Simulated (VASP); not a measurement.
# LuScN2 (P4/mmm) in VASP: a series of runs

LuScN2 is run at these levels: PBE; tasks: single point.

Everything below comes from runs of VASP 6.6.1. Logs are shortened: lines on timing, memory, paths and dates and some standing lists are left out, and cuts for length are marked.

## 1. The cell of the first run

Symmetry: P4/mmm, No. 123, tetragonal system. The conventional cell has a = 4.047 Å, b = 4.047 Å, c = 2.869 Å, α = 90.00°, β = 90.00°, γ = 90.00°. Within 3.3 Å of Lu (site symmetry 4/mmm) lie 8 N at 2.48 Å and 4 Sc at 2.86 Å and 2 Lu at 2.87 Å. Sc (site symmetry 4/mmm) has 8 N at 2.48 Å and 4 Lu at 2.86 Å and 2 Sc at 2.87 Å within 3.3 Å. N (site symmetry mmm) has 4 Lu at 2.48 Å and 4 Sc at 2.48 Å and 6 N at 2.86 to 2.87 Å within 3.3 Å.

## 2. Single point, PBE, collinear spin, ferromagnetic start

Contents of INCAR:

```
SYSTEM = LuScN2
ALGO = Normal
EDIFF = 1E-6
ENCUT = 600
GGA = PE
GGA_COMPAT = .False.
ISIF = 2
ISMEAR = 0
ISPIN = 2
LASPH = .True.
LCHARG = .False.
LMAXMIX = 4
LORBIT = 11
LREAL = .False.
LWAVE = .False.
MAGMOM = 0 1 0 0
NBANDS = 35
NELM = 200
PREC = Accurate
SIGMA = 0.1
```

Contents of KPOINTS:

```
k-points
0
Gamma
  4 4 6
  0 0 0
```

Contents of POSCAR:

```
LuScN2
1.0
    4.0471350383      0.0000000000      0.0000000000
    0.0000000000      4.0471350383      0.0000000000
    0.0000000000      0.0000000000      2.8685485053
Lu Sc N
1 1 2
Direct
    0.5000000000      0.5000000000      0.0000000000
    0.0000000000      0.0000000000      0.0000000000
    0.0000000000      0.5000000000      0.5000000000
    0.5000000000      0.0000000000      0.5000000000
```

Potentials or basis: VASP PAW PBE potentials, release 64 (Lu, Sc_sv, N).

On the command line:

```bash
$ cat potpaw_PBE.64/Lu/POTCAR potpaw_PBE.64/Sc_sv/POTCAR potpaw_PBE.64/N/POTCAR > POTCAR
$ mpirun -np 1 vasp_std > vasp.out
```

OUTCAR:

```text
SYSTEM = LuScN2
   EDIFF = 1E-6
   ENCUT = 600
   GGA = PE
   ISIF = 2
   ISMEAR = 0
   ISPIN = 2
   LASPH = .True.
   LORBIT = 11
   LREAL = .False.
   NELM = 200
   PREC = Accurate

 ion  position               nearest neighbor table
   1  0.500  0.500  0.000-   3 2.48   4 2.48   3 2.48   4 2.48   4 2.48   4 2.48   3 2.48   3 2.48
                             2 2.86   2 2.86   2 2.86   2 2.86
   2  0.000  0.000  0.000-   3 2.48   4 2.48   3 2.48   4 2.48   3 2.48   3 2.48   4 2.48   4 2.48
                             1 2.86   1 2.86   1 2.86   1 2.86
   3  0.000  0.500  0.500-   1 2.48   2 2.48   1 2.48   2 2.48   2 2.48   2 2.48   1 2.48   1 2.48

   4  0.500  0.000  0.500-   1 2.48   2 2.48   1 2.48   2 2.48   1 2.48   1 2.48   2 2.48   2 2.48

  LATTYP: Found a simple tetragonal cell.
 ALAT       =     4.0471350383
 C/A-ratio  =     0.7087849746

  Lattice vectors:

 A1 = (   4.0471350383,   0.0000000000,   0.0000000000)
 A2 = (   0.0000000000,   4.0471350383,   0.0000000000)
 A3 = (   0.0000000000,   0.0000000000,   2.8685485053)

Analysis of symmetry for initial positions (statically):
=====================================================================
 Subroutine PRICEL returns:
 Original cell was already a primitive cell.

 Routine SETGRP: Setting up the symmetry group for a
 simple tetragonal supercell.

 Subroutine GETGRP returns: Found 16 space group operations
 (whereof 16 operations were pure point group operations)
 out of a pool of 16 trial point group operations.

The static configuration has the point symmetry D_4h.

Analysis of symmetry for dynamics (positions and initial velocities):
=====================================================================
 Subroutine PRICEL returns:
 Original cell was already a primitive cell.

 Routine SETGRP: Setting up the symmetry group for a
 simple tetragonal supercell.

 Subroutine GETGRP returns: Found 16 space group operations
 (whereof 16 operations were pure point group operations)
 out of a pool of 16 trial point group operations.

The dynamic configuration has the point symmetry D_4h.

Analysis of structural, dynamic, and magnetic symmetry:
=====================================================================
 Subroutine PRICEL returns:
 Original cell was already a primitive cell.

 Routine SETGRP: Setting up the symmetry group for a
 simple tetragonal supercell.

 Subroutine GETGRP returns: Found 16 space group operations
 (whereof 16 operations were pure point group operations)
 out of a pool of 16 trial point group operations.

The overall configuration has the point symmetry D_4h.

 Subroutine INISYM returns: Found 16 space group operations
 (whereof 16 operations are pure point group operations),
 and found     1 'primitive' translations

----------------------------------------------------------------------------------------

                                     Primitive cell

  volume of cell :      46.9848

  direct lattice vectors                    reciprocal lattice vectors
     4.047135038  0.000000000  0.000000000     0.247088370  0.000000000  0.000000000
     0.000000000  4.047135038  0.000000000     0.000000000  0.247088370  0.000000000
     0.000000000  0.000000000  2.868548505     0.000000000  0.000000000  0.348608363

  length of vectors
     4.047135038  4.047135038  2.868548505     0.247088370  0.247088370  0.348608363

  position of ions in fractional coordinates (direct lattice)
     0.500000000  0.500000000  0.000000000
     0.000000000  0.000000000  0.000000000
     0.000000000  0.500000000  0.500000000
     0.500000000  0.000000000  0.500000000

  ion indices of the primitive-cell ions
   primitive index   ion index
                 1           1
                 2           2
                 3           3
                 4           4

----------------------------------------------------------------------------------------

 KPOINTS: k-points

Automatic generation of k-mesh.
 Grid dimensions read from file:
 generate k-points for:    4    4    6

 Generating k-lattice:

  Cartesian coordinates                     Fractional coordinates (reciprocal lattice)
     0.061772093  0.000000000  0.000000000     0.250000000  0.000000000  0.000000000
     0.000000000  0.061772093  0.000000000     0.000000000  0.250000000  0.000000000
     0.000000000  0.000000000  0.058101394     0.000000000  0.000000000  0.166666667

  Length of vectors
     0.061772093  0.061772093  0.058101394

  Shift w.r.t. Gamma in fractional coordinates (k-lattice)
     0.000000000  0.000000000  0.000000000

 Subroutine IBZKPT returns following result:
 ===========================================

 Found     24 irreducible k-points:

 Following reciprocal coordinates:
            Coordinates               Weight
  0.000000  0.000000  0.000000      1.000000
  0.250000  0.000000  0.000000      4.000000
  0.500000  0.000000  0.000000      2.000000
  0.250000  0.250000  0.000000      4.000000
  0.500000  0.250000  0.000000      4.000000
  0.500000  0.500000  0.000000      1.000000
[... 16 lines left out ...]
  0.500000  0.250000  0.500000      4.000000
  0.500000  0.500000  0.500000      1.000000
   k-points           NKPTS =     24   k-points in BZ     NKDIM =     24   number of bands    NBANDS=     35
   number of dos      NEDOS =    301   number of ions     NIONS =      4
   total plane-waves  NPLWV =  24576
   dimension x,y,z NGX =    32 NGY =   32 NGZ =   24
   dimension x,y,z NGXF=    64 NGYF=   64 NGZF=   48
   ions per type =               1   1   2
   NGX,Y,Z   is equivalent  to a cutoff of  13.14, 13.14, 13.91 a.u.
   NGXF,Y,Z  is equivalent  to a cutoff of  26.29, 26.29, 27.82 a.u.
 SYSTEM =  LuScN2
   PREC   = accura    normal or accurate (medium, high low for compatibility)
   ISTART =      0    job   : 0-new  1-cont  2-samecut
   ICHARG =      2    charge: 1-file 2-atom 10-const
   ISPIN  =      2    spin polarized calculation?
   LNONCOLLINEAR =      F non collinear calculations
   LSORBIT =      F    spin-orbit coupling
   LASPH  =      T    aspherical Exc in radial PAW
   ENCUT  =  600.0 eV  44.10 Ry    6.64 a.u.   8.08  8.08  5.73*2*pi/ulx,y,z
   NELM   =    200;   NELMIN=  2; NELMDL= -5     # of ELM steps
   EDIFF  = 0.1E-05   stopping-criterion for ELM
   LREAL  =      F    real-space projection
   EDIFFG = 0.1E-04   stopping-criterion for IOM
   NSW    =      0    number of steps for IOM
   IBRION =     -1    ionic relax: 0-MD 1-quasi-New 2-CG
   NFREE  =      0    steps in history (QN), initial steepest desc. (CG)
   ISIF   =      2    stress and relaxation
   ISYM   =      2    0-nonsym 1-usesym 2-fastsym
   POTIM  = 0.5000    time-step for ionic-motion
   TEBEG  =    0.0;   TEEND  =   0.0 temperature during run
   PSTRESS=    0.0 pullay stress
   NELECT =      46.0000    total number of electrons
   NUPDOWN=      -1.0000    fix difference up-down
   EMIN   =  10.00;   EMAX   =-10.00  energy-range for DOS
   EFERMI =   0.00;   METHOD = LEGACY
   ISMEAR =     0;   SIGMA  =   0.10  broadening in eV -4-tet -1-fermi 0-gaus
   EFERMI_NEDOS =   21; number of points for ismear=-14 and -15
   IALGO  =     38    algorithm
   IMIX   =      4    mixing-type and parameters
     AMIX     =   0.40;   BMIX     =  1.00
     AMIX_MAG =   1.60;   BMIX_MAG =  1.00
  volume/ion in A,a.u.               =      11.75        79.27
  Fermi-wavevector in a.u.,A,eV,Ry     =   1.625580  3.071900 35.953519  2.642509
  Thomas-Fermi vector in A             =   2.718680
   LORBIT       =     11    0 simple, 1 ext, 2 COOP (PROOUT), +10 PAW based schemes
   GGA     = PE    functional components
   LHFCALC =     F    Hartree Fock is set to
   AEXX    =    0.0000 exact exchange contribution
   IVDW    =     0    specifies the selected vdW correction
   LEPSILON=     F    determine dielectric tensor
   LRPA    =     F    only Hartree local field effects (RPA)
 spin polarized calculation
 Gauss-broadening in eV      SIGMA  =   0.10
  energy-cutoff  :      600.00
  volume of cell :       46.98
 maximum number of plane-waves:      1608
   NGX = 17   NGY = 17   NGZ = 11

 number of electron      46.0000013 magnetization       0.0060720

 number of electron      46.0000013 magnetization      -0.0000670

 Free energy of the ion-electron system (eV)
  ---------------------------------------------------
  ext. energy  EPLUGINS =         0.00000000
  ---------------------------------------------------
  free energy    TOTEN  =       -30.60016262 eV

  energy without entropy =      -30.59418212  energy(sigma->0) =      -30.59717237

 E-fermi :   5.4645     XC(G=0): -12.6484

 val. band max:        5.4181478591   @ k =   0.2500   0.0000   0.0000
 cond. band min:       5.4867009528   @ k =   0.0000   0.0000   0.0000
 fundamental gap:      0.0685530938
 Fermi energy:         5.4645251371

 spin component 1

 k-point     1 :       0.0000    0.0000    0.0000
  band No.  band energies     occupation
      1     -50.0016      1.00000
      2     -44.0503      1.00000
      3     -22.8116      1.00000
      4     -22.8116      1.00000
      5     -22.3224      1.00000
      6     -20.7032      1.00000
[... 901 lines left out ...]
     34      18.7464      0.00000
     35      18.7540      0.00000
 Fermi energy:         5.4645251371

 spin component 2

 k-point     1 :       0.0000    0.0000    0.0000
  band No.  band energies     occupation
      1     -50.0016      1.00000
      2     -44.0503      1.00000
      3     -22.8117      1.00000
      4     -22.8117      1.00000
      5     -22.3225      1.00000
      6     -20.7032      1.00000
[... 901 lines left out ...]
     34      18.7410      0.00000
     35      18.7488      0.00000

------------------------ aborting loop because EDIFF is reached ----------------------------------------

  FORCE on cell =-STRESS in cart. coord.  units (eV):
  Direction    XX          YY          ZZ          XY          YZ          ZX
  --------------------------------------------------------------------------------------
  -------------------------------------------------------------------------------------
  Total        0.2603255      0.2603255      0.1236743      0.0000000      0.0000000      0.0000000
  in kB        8.8770720      8.8770720      4.2172787      0.0000000      0.0000000      0.0000000
  external PRESSURE =       7.3238076 kB  Pullay stress =       0.0000000 kB

 VOLUME and BASIS-vectors are now :
 -----------------------------------------------------------------------------
  energy-cutoff  :      600.00
  volume of cell :       46.98
      direct lattice vectors                 reciprocal lattice vectors
     4.047135038  0.000000000  0.000000000     0.247088370  0.000000000  0.000000000
     0.000000000  4.047135038  0.000000000     0.000000000  0.247088370  0.000000000
     0.000000000  0.000000000  2.868548505     0.000000000  0.000000000  0.348608363

 POSITION                                       TOTAL-FORCE (eV/Angst)
 -----------------------------------------------------------------------------------
      2.02357      2.02357      0.00000         0.000000      0.000000      0.000000
      0.00000      0.00000      0.00000         0.000000      0.000000      0.000000
      0.00000      2.02357      1.43427         0.000000      0.000000      0.000000
      2.02357      0.00000      1.43427         0.000000      0.000000      0.000000
 -----------------------------------------------------------------------------------
    total drift:                                0.000000     -0.000000     -0.000000

  FREE ENERGIE OF THE ION-ELECTRON SYSTEM (eV)
  ---------------------------------------------------
  free  energy   TOTEN  =       -30.6001626213 eV

  energy  without entropy=      -30.5941821232  energy(sigma->0) =      -30.59717237

 total charge

# of ion       s       p       d       f       tot
--------------------------------------------------
    1        2.255   6.129   1.008  14.084  23.477
    2        2.196   6.170   1.103   0.000   9.470
    3        1.243   2.388   0.000   0.000   3.630
    4        1.243   2.388   0.000   0.000   3.630
--------------------------------------------------
tot          6.937  17.075   2.112  14.084  40.207

 magnetization (x)

# of ion       s       p       d       f       tot
--------------------------------------------------
    1        0.000  -0.000   0.000  -0.000   0.000
    2        0.000   0.000  -0.000   0.000  -0.000
    3       -0.000  -0.000   0.000   0.000  -0.000
    4       -0.000  -0.000   0.000   0.000  -0.000
--------------------------------------------------
tot         -0.000  -0.000  -0.000  -0.000  -0.000
```

It took 83 s on 1 thread of Intel Xeon 6975P-C, shared host; peak memory 0.25 GiB.

What came out:

```yaml
Free_energy: -30.6002 eV
Pressure: 0.7 GPa
Band_gap_on_the_k_mesh: zero (filled and empty bands overlap)
Net_moment: 0.00 μB per cell
Valence_electrons_inside_the_program's_atomic_spheres: Lu 23.48; Sc 9.47; N 3.63
```

Caveat: the k points lie up to 0.39 Å⁻¹ apart; spin-orbit coupling is left out, which moves the levels of the heavy elements.

[end of part 1 of 2]
